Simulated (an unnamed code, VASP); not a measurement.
## B in VASP and in the unnamed code

The input INCAR:

```
PREC = Accurate
ENCUT = 600
EDIFF = 1E-6
ISMEAR = 0
SIGMA = 0.02
LREAL = False
LASPH = True
NELM = 100
ALGO = Normal
ISIF = 3
LWAVE = False
LCHARG = False
IBRION = 2
NSW = 100
EDIFFG = -0.002
```

The input KPOINTS:

```
Automatic mesh
0
Gamma
  9 9 9
```

Contents of POSCAR:

```
B
1.0
    2.4491963900      1.4140442000      4.1747204400
   -2.4491963900      1.4140442000      4.1747204400
    0.0000000000     -2.8280883900      4.1747204400
B
12
Direct
    0.0099700400      0.6542851200      0.0099700400
    0.0099700400      0.0099700400      0.6542851200
    0.6542851200      0.0099700400      0.0099700400
    0.3457148800      0.9900299600      0.9900299600
    0.9900299600      0.3457148800      0.9900299600
    0.9900299600      0.9900299600      0.3457148800
    0.2205655700      0.6316348300      0.2205655700
    0.2205655700      0.2205655700      0.6316348300
    0.6316348300      0.2205655700      0.2205655700
    0.3683651700      0.7794344300      0.7794344300
    0.7794344300      0.3683651700      0.7794344300
    0.7794344300      0.7794344300      0.3683651700
```

Input for the unnamed code:

```yaml
crystal:
  lattice:
    - [2.44919639, 1.4140442, 4.17472044]
    - [-2.44919639, 1.4140442, 4.17472044]
    - [0.0, -2.82808839, 4.17472044]
  atoms:
    - { symbol: B, position: [0.00997004, 0.65428512, 0.00997004] }
    - { symbol: B, position: [0.00997004, 0.00997004, 0.65428512] }
    - { symbol: B, position: [0.65428512, 0.00997004, 0.00997004] }
    - { symbol: B, position: [0.34571488, 0.99002996, 0.99002996] }
    - { symbol: B, position: [0.99002996, 0.34571488, 0.99002996] }
    - { symbol: B, position: [0.99002996, 0.99002996, 0.34571488] }
    - { symbol: B, position: [0.22056557, 0.63163483, 0.22056557] }
    - { symbol: B, position: [0.22056557, 0.22056557, 0.63163483] }
    - { symbol: B, position: [0.63163483, 0.22056557, 0.22056557] }
    - { symbol: B, position: [0.36836517, 0.77943443, 0.77943443] }
    - { symbol: B, position: [0.77943443, 0.36836517, 0.77943443] }
    - { symbol: B, position: [0.77943443, 0.77943443, 0.36836517] }
basis:
  ecutwfc: 420
kpoints:
  mp_grid: { grid: [9, 9, 9] }
hamiltonian:
  xc: lda
  pseudopotentials: { kind: paw, paw: { folder: soft_1 } }
scf:
  occupations: { method: gaussian, width: 0.02 }
output:
  forces: true
  stress: true
  eigenvalues: true
relax:
  adjacent_minimum: "off"
  f_tol: 0.002
  max_steps: 80
  cell: { stress_tol: 0.02 }
```

Alike in both runs: task relaxation of cell and atoms; functional LDA; k mesh 9 × 9 × 9; occupations gaussian, width 0.02 eV; no spin polarisation.

|  | VASP | unnamed code |
| --- | --- | --- |
| version | VASP 6.6.1 | unnamed code |
| potentials or method | VASP PAW LDA potentials, release 64 (B) | scalar-relativistic, plane waves, PAW |
| plane-wave cutoff (eV) | 600 | 420 |
| valence electrons in the cell | 36 | 36 |

```csv
,VASP,unnamed code,unnamed code less VASP
"gap on the k mesh at the Fermi level, each at its own relaxed structure (eV)",1.38,1.39,+0.006
relaxed volume (Å³/atom),6.99,6.99,-0.008
relaxed length of the cell vector where the two differ most in proportion (Å),4.990,4.988,-0.0021
```

The unnamed code warns that its potentials were made for another functional, while VASP's fit it. LDA's correlation is that of Perdew and Zunger in VASP and of Perdew and Wang (1992) in the unnamed code.

Time and hardware:

- unnamed code: 20 s of wall time on 8 threads of an Intel Xeon Platinum 8259CL (Skylake/Cascade Lake), started by `dft run input.yaml --threads 8 --pin off --max-ram 20480MiB --backend cpu --events-out ev --progress --plain --runs-dir out`.

Each run was timed once on a shared host, so it is rough. The unnamed code's time covers its whole relaxation, of 8 steps. The unnamed code was a development build.
